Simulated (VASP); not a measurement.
# P in VASP: further runs

Runs on P. Level: PBE. Tasks: relaxation of cell and atoms, single point.

Everything below comes from runs of VASP 6.6.1. Logs are shortened: lines on timing, memory, paths and dates and some standing lists are left out, and cuts for length are marked.

## Step 1: The cell of the first run

It takes space group Cmce (No. 64, orthorhombic). Conventional cell: a = 3.319 Å, b = 11.114 Å, c = 4.547 Å, α = 90.00°, β = 90.00°, γ = 90.00°. P (site symmetry m) has 3 P at 2.23 to 2.26 Å within 3.0 Å.

## Step 2: Relaxation of cell and atoms, PBE

File INCAR:

```
SYSTEM = P
  ALGO = Normal
  EDIFF = 1E-6
  EDIFFG = -0.005
  ENCUT = 600
  GGA = PE
  IBRION = 2
  ISIF = 3
  ISMEAR = 0
  KPAR = 2
  LASPH = .True.
  LCHARG = .False.
  LREAL = .False.
  LWAVE = .False.
  NELM = 100
  NSW = 100
  PREC = Accurate
  SIGMA = 0.01
```

File KPOINTS:

```
k-points
0
Gamma
  12 12 8
  0 0 0
```

File POSCAR:

```
P
1.0
    1.6596106741     -5.5567945301      0.0000000000
    1.6596106741      5.5567945301      0.0000000000
    0.0000000000      0.0000000000      4.5468660417
P
4
Direct
    0.0955249803      0.9044750197      0.9142200460
    0.5955249803      0.4044750197      0.5857799540
    0.9044750197      0.0955249803      0.0857799540
    0.4044750197      0.5955249803      0.4142200460
```

Potentials or basis: VASP PAW PBE potentials, release 64 (P).

The run is started by

```bash
$ cat potpaw_PBE.64/P/POTCAR > POTCAR
$ mpirun -np 2 vasp_std > vasp.out
```

OUTCAR:

```text
SYSTEM = P
   EDIFF = 1E-6
   EDIFFG = -0.005
   ENCUT = 600
   GGA = PE
   IBRION = 2
   ISIF = 3
   ISMEAR = 0
   LASPH = .True.
   LREAL = .False.
   NELM = 100
   NSW = 100
   PREC = Accurate

 ion  position               nearest neighbor table
   1  0.096  0.904  0.914-   2 2.23   2 2.23   3 2.26
   2  0.596  0.404  0.586-   1 2.23   1 2.23   4 2.26
   3  0.904  0.096  0.086-   4 2.23   4 2.23   1 2.26
   4  0.404  0.596  0.414-   3 2.23   3 2.23   2 2.26

  LATTYP: Found a base centered orthorhombic cell.
 ALAT       =     3.3192213482
 B/A-ratio  =     3.3482518622
 C/A-ratio  =     1.3698592425

  Lattice vectors:

 A1 = (   1.6596106741,  -5.5567945301,   0.0000000000)
 A2 = (   1.6596106741,   5.5567945301,   0.0000000000)
 A3 = (   0.0000000000,   0.0000000000,   4.5468660417)

Analysis of symmetry for initial positions (statically):
=====================================================================
 Subroutine PRICEL returns:
 Original cell was already a primitive cell.

 Routine SETGRP: Setting up the symmetry group for a
 base centered orthorhombic supercell.

 Subroutine GETGRP returns: Found  8 space group operations
 (whereof  4 operations were pure point group operations)
 out of a pool of  8 trial point group operations.

The static configuration has the point symmetry C_2h.
 The point group associated with its full space group is D_2h.

Analysis of symmetry for dynamics (positions and initial velocities):
=====================================================================
 Subroutine PRICEL returns:
 Original cell was already a primitive cell.

 Routine SETGRP: Setting up the symmetry group for a
 base centered orthorhombic supercell.

 Subroutine GETGRP returns: Found  8 space group operations
 (whereof  4 operations were pure point group operations)
 out of a pool of  8 trial point group operations.

The dynamic configuration has the point symmetry C_2h.
 The point group associated with its full space group is D_2h.

 Subroutine INISYM returns: Found  8 space group operations
 (whereof  4 operations are pure point group operations),
 and found     1 'primitive' translations

----------------------------------------------------------------------------------------

                                     Primitive cell

  volume of cell :      83.8634

[... 125 lines left out ...]
 Gauss-broadening in eV      SIGMA  =   0.01
  energy-cutoff  :      600.00
  volume of cell :       83.86
 maximum number of plane-waves:      2822
 NGX is ok and might be reduce to    48

--------------------------------------- Ionic step        1  -------------------------------------------

 number of electron      19.9999999 magnetization

 Free energy of the ion-electron system (eV)
  ---------------------------------------------------
  ext. energy  EPLUGINS =         0.00000000
  ---------------------------------------------------
  free energy    TOTEN  =       -21.50747777 eV

  energy without entropy =      -21.50747777  energy(sigma->0) =      -21.50747777

------------------------ aborting loop because EDIFF is reached ----------------------------------------

  FORCE on cell =-STRESS in cart. coord.  units (eV):
  Direction    XX          YY          ZZ          XY          YZ          ZX
  --------------------------------------------------------------------------------------
  -------------------------------------------------------------------------------------
  Total       -0.3689279     -0.0043238     -0.2222726      0.0000000     -0.0000000      0.0000000
  in kB       -7.0482189     -0.0826044     -4.2464292      0.0000000     -0.0000000      0.0000000
  external PRESSURE =      -3.7924175 kB  Pullay stress =       0.0000000 kB
[... 95 lines left out ...]
  FREE ENERGIE OF THE ION-ELECTRON SYSTEM (eV)
  ---------------------------------------------------
  free  energy   TOTEN  =       -21.5083900148 eV

  energy  without entropy=      -21.5083900148  energy(sigma->0) =      -21.50839001

[... ionic steps 4 to 21 ...]

--------------------------------------- Ionic step       22  -------------------------------------------

 number of electron      19.9999999 magnetization

------------------------ aborting loop because EDIFF is reached ----------------------------------------
[... 71 lines left out ...]
--------------------------------------- Ionic step       24  -------------------------------------------

 number of electron      19.9999999 magnetization

 Free energy of the ion-electron system (eV)
  ---------------------------------------------------
  ext. energy  EPLUGINS =         0.00000000
  ---------------------------------------------------
  free energy    TOTEN  =       -21.50966338 eV

  energy without entropy =      -21.50966338  energy(sigma->0) =      -21.50966338

 E-fermi :   5.4147     XC(G=0):  -9.2190

 val. band max:        5.3207233143   @ k =   0.5000   0.5000   0.0000
 cond. band min:       5.4818833401   @ k =   0.5000   0.5000   0.0000
 fundamental gap:      0.1611600258
 Fermi energy:         5.4147461009

 k-point     1 :       0.0000    0.0000    0.0000
  band No.  band energies     occupation
      1     -10.1658      2.00000
      2      -7.5097      2.00000
      3      -4.2752      2.00000
      4      -1.1416      2.00000
      5       0.3615      2.00000
      6       0.5705      2.00000
      7       1.5303      2.00000
      8       2.7223      2.00000
      9       3.0392      2.00000
     10       4.3441      2.00000
     11       6.0763      0.00000
     12       6.5563      0.00000
     13       7.4458      0.00000
     14       8.2392      0.00000
[... 377 lines left out ...]
      1      -9.3716      2.00000
      2      -6.8904      2.00000
      3      -4.8544      2.00000
      4      -1.2443      2.00000
      5      -0.4012      2.00000
      6      -0.3075      2.00000
      7       0.9182      2.00000
      8       1.7183      2.00000
      9       3.2964      2.00000
     10       4.4165      2.00000
     11       5.8910      0.00000
     12       6.7975      0.00000
     13       8.2566      0.00000
     14       8.4213      0.00000

 [... further k-points ...]

------------------------ aborting loop because EDIFF is reached ----------------------------------------

  FORCE on cell =-STRESS in cart. coord.  units (eV):
  Direction    XX          YY          ZZ          XY          YZ          ZX
  --------------------------------------------------------------------------------------
  -------------------------------------------------------------------------------------
  Total        0.0184089      0.0083845      0.0019035      0.0000000     -0.0000000      0.0000000
  in kB        0.3461514      0.1576572      0.0357934      0.0000000     -0.0000000      0.0000000
  external PRESSURE =       0.1798673 kB  Pullay stress =       0.0000000 kB
[... 19 lines left out ...]
  FREE ENERGIE OF THE ION-ELECTRON SYSTEM (eV)
  ---------------------------------------------------
  free  energy   TOTEN  =       -21.5096633774 eV

  energy  without entropy=      -21.5096633774  energy(sigma->0) =      -21.50966338

 reached required accuracy - stopping structural energy minimisation
```

OSZICAR:

```text
N       E                     dE             d eps       ncg     rms          rms(c)
DAV:   1     0.728836822594E+02    0.72884E+02   -0.89820E+03  6020   0.134E+03
DAV:   2    -0.166462139063E+02   -0.89530E+02   -0.86903E+02  7704   0.183E+02
DAV:   3    -0.215872442554E+02   -0.49410E+01   -0.49045E+01  8332   0.465E+01
[... 156 lines left out ...]
  23 F= -.21509656E+02 E0= -.21509656E+02  d E =-.374940E-04
       N       E                     dE             d eps       ncg     rms          rms(c)
DAV:   1    -0.215096646330E+02   -0.86793E-05   -0.37331E-04  6080   0.106E-01    0.112E-02
DAV:   2    -0.215096640878E+02    0.54516E-06   -0.17949E-05  7832   0.316E-02    0.594E-03
DAV:   3    -0.215096633774E+02    0.71045E-06   -0.14079E-06  4176   0.769E-03
  24 F= -.21509663E+02 E0= -.21509663E+02  d E =-.737745E-05
```

CONTCAR:

```text
P
   1.00000000000000
     1.6527716629298024   -5.6483308163465384    0.0000000000000000
     1.6527716629298024    5.6483308163465384   -0.0000000000000000
     0.0000000000000000    0.0000000000000000    4.5636098170527237
  P
     4
Direct
     0.0936895616028102    0.9063104383971897    0.9131213970022798
     0.5936895616028103    0.4063104383971898    0.5868786029977202
     0.9063104383971897    0.0936895616028102    0.0868786029977200
     0.4063104383971898    0.5936895616028103    0.4131213970022801

  0.00000000E+00  0.00000000E+00  0.00000000E+00
  0.00000000E+00  0.00000000E+00  0.00000000E+00
  0.00000000E+00  0.00000000E+00  0.00000000E+00
  0.00000000E+00  0.00000000E+00  0.00000000E+00
```

It took 14 min on 2 MPI ranks of Intel Xeon 6975P-C (Granite Rapids), shared host; peak memory 0.43 GiB.

What came out:

| Property | Result |
| --- | --- |
| Free energy | -21.5097 eV |
| Relaxed volume | 21.30 Å³/atom |
| Relaxed cell | a = 5.885 Å, b = 5.885 Å, c = 4.564 Å, α = 90.00°, β = 90.00°, γ = 147.38° |
| Space group after relaxing (to 0.1 Å) | Cmce (No. 64) |
| Energy gained by relaxing | 0.5 meV/atom |
| Ionic steps | 24 |
| Pressure after relaxing | 0.0 GPa |
| Band gap on the k mesh | 0.16 eV |

Forces on the atoms (eV/Å):
```
P    0.000  0.002 -0.002
P    0.000  0.002  0.002
P    0.000 -0.002  0.002
P    0.000 -0.002 -0.002
```

Step by step:
```csv
step,energy change (eV),largest force (eV/Å),pressure (GPa),volume (Å³)
1,0.0000,0.0663,-0.38,83.86
2,-0.0004,0.0563,0.37,83.26
3,-0.0009,0.0173,0.06,83.51
4,-0.0010,0.0142,0.07,83.56
5,-0.0011,0.0242,0.08,83.66
6,-0.0012,0.0238,0.07,83.73
7,-0.0014,0.0241,0.04,83.94
8,-0.0017,0.0299,-0.04,84.37
9,-0.0018,0.0509,-0.17,85.22
10,-0.0018,0.0410,-0.11,84.87
11,-0.0019,0.0320,-0.08,84.95
12,-0.0021,0.0088,0.00,85.17
13,-0.0021,0.0083,0.02,85.22
14,-0.0021,0.0079,0.00,85.21
15,-0.0021,0.0080,0.00,85.19
16,-0.0021,0.0078,0.02,85.20
17,-0.0021,0.0060,-0.01,85.22
18,-0.0021,0.0057,-0.02,85.24
19,-0.0021,0.0103,-0.06,85.27
20,-0.0021,0.0069,-0.04,85.25
21,-0.0021,0.0059,-0.04,85.24
22,-0.0022,0.0051,-0.02,85.23
23,-0.0022,0.0038,0.02,85.19
24,-0.0022,0.0024,0.02,85.21
```

Final structure:
```
CELL_PARAMETERS angstrom
1.65277 -5.64833 0.00000
1.65277 5.64833 0.00000
0.00000 0.00000 4.56361
ATOMIC_POSITIONS crystal
P 0.09369 0.90631 0.91312
P 0.59369 0.40631 0.58688
P 0.90631 0.09369 0.08688
P 0.40631 0.59369 0.41312
```

Levels at points of the mesh, in eV from the valence-band top:
```tsv
k point	band 6	band 7	band 8	band 9	band 10	band 11	band 12	band 13	band 14
(0.00, 0.00, 0.00)	-4.75	-3.79	-2.60	-2.28	-0.98	0.76	1.24	2.13	2.92
(0.50, 0.00, 0.00)	-5.34	-3.21	-3.21	-2.48	-2.48	0.78	0.78	1.58	1.58
(0.50, 0.50, 0.00)	-5.30	-3.86	-2.16	-1.60	0.00	0.16	1.06	2.28	2.84
(0.00, 0.00, 0.50)	-4.10	-3.00	-3.00	-1.52	-1.52	1.61	1.61	3.03	3.03
(0.50, 0.00, 0.50)	-5.41	-5.15	-5.15	-1.68	-1.68	1.84	1.84	3.50	3.50
(0.50, 0.50, 0.50)	-3.01	-2.78	-2.78	-1.79	-1.79	1.58	1.58	2.60	2.60
```

## Step 3: Single point, PBE (strained and its atoms moved)

File INCAR:

```
  PREC = Accurate
  ENCUT = 520
  EDIFF = 1E-6
  ISMEAR = 0
  SIGMA = 0.05
  LREAL = F
  LASPH = T
  NELM = 80
  ALGO = Normal
  ISIF = 2
  LWAVE = F
  LCHARG = F
  GGA = PE
  NBANDS = 18
```

File KPOINTS:

```
regular mesh
0
Gamma
  12 12 8
```

File POSCAR:

```
P
1.0
    1.6097523000     -5.1184875000     -0.0484575000
    1.6097523000      5.1184875000      0.0484575000
    0.0000000000      0.0404274000      4.6594440000
P
4
Direct
    0.1046369295      0.8953630705      0.9076793287
    0.5989955490      0.4010044510      0.5815721054
    0.8943141280      0.1056858720      0.0983819933
    0.4020533936      0.5979466064      0.4123665725
```

Potentials or basis: VASP PAW PBE potentials, release 64 (P).

The run is started by

```bash
$ cat potpaw_PBE.64/P/POTCAR > POTCAR
$ mpirun -np 1 vasp_std > vasp.out
```

Run time: 5.5 min. Hardware: 1 thread of Intel Xeon Platinum 8259CL at 2.50GHz (Skylake/Cascade Lake), shared host; peak memory 0.44 GiB.

Results (log left out):

* Free energy: -21.3223 eV
* Pressure: 3.9 GPa
* Largest force: 1.134 eV/Å
* Band gap on the k mesh: zero (bands 10 and 11 overlap by 0.29 eV)

Forces on the atoms (eV/Å):
```
P    0.000  0.464 -0.001
P    0.000 -1.014  0.509
P    0.000 -0.472 -0.720
P    0.000  1.021  0.212
```

Stress tensor (GPa, compression positive):
```
 5.55  0.00  0.00
 0.00  5.39 -2.44
 0.00 -2.44  0.70
```

Levels at points of the mesh, in eV from the Fermi level:
```tsv
k point	band 7	band 8	band 9	band 10	band 11	band 12	band 13	band 14
(0.00, 0.00, 0.00)	-3.78	-3.11	-2.40	-1.82	0.12	1.35	2.12	2.85
(0.50, 0.00, 0.00)	-3.72	-3.44	-2.99	-2.67	0.32	0.45	1.30	1.35
(0.50, 0.50, 0.00)	-3.96	-2.12	-1.32	0.22	0.28	0.95	2.46	2.61
(0.00, 0.00, 0.50)	-3.28	-2.82	-2.00	-1.70	1.56	1.76	2.74	3.22
(0.50, 0.00, 0.50)	-5.45	-5.34	-1.99	-1.78	1.26	1.67	2.88	3.05
(0.50, 0.50, 0.50)	-2.88	-2.50	-2.19	-2.02	1.53	1.71	2.44	2.66
```

Caveat: the cell differs from its parent crystal (strained and its atoms moved); the cell stands under pressure; forces of over 1 eV/Å act on the atoms, so gaps and moduli don't describe the material at rest.

The gap in the log of VASP goes by the Fermi energy; the results here count the filled bands.